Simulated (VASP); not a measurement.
A run of VASP 6.6.1:

INCAR

```
PREC = Accurate ; ENCUT = 520
EDIFF = 1E-6 ; ISMEAR = 0
SIGMA = 0.02 ; LREAL = False
LASPH = True ; NELM = 80
ALGO = Normal ; ISIF = 2
LWAVE = False ; LCHARG = False
GGA = PE ; NBANDS = 18
```

Contents of KPOINTS:

```
Automatic mesh
0
Gamma
  4 4 4
```

POSCAR

```
CdH6
1.0
    5.9541879076      0.0000000000      0.0000000000
    0.0000000000      5.9541879076      0.0000000000
    0.0000000000      0.0000000000      5.9541879076
Cd H
1 6
Direct
    0.0000000000      0.0000000000      0.0000000000
    0.9369926700      0.5000000000      0.5000000000
    0.0630073300      0.5000000000      0.5000000000
    0.5000000000      0.5000000000      0.9369926700
    0.5000000000      0.5000000000      0.0630073300
    0.5000000000      0.0630073300      0.5000000000
    0.5000000000      0.9369926700      0.5000000000
```

Potentials or basis: VASP PAW PBE potentials, release 64 (Cd, H).

Run with:

```console
$ cat potpaw_PBE.64/Cd/POTCAR potpaw_PBE.64/H/POTCAR > POTCAR
$ mpirun -np 1 vasp_std > vasp.out
```

Hardware: 1 thread of Oxide Virtual Turin-like Processor, on a shared host.

Question: Estimate the wall time of this run.

Answer: Run time: 39 s on 1 thread of Oxide Virtual Turin-like Processor, with other jobs on the host, peak memory 0.28 GiB. Counts: scf iterations 13, k points 10.
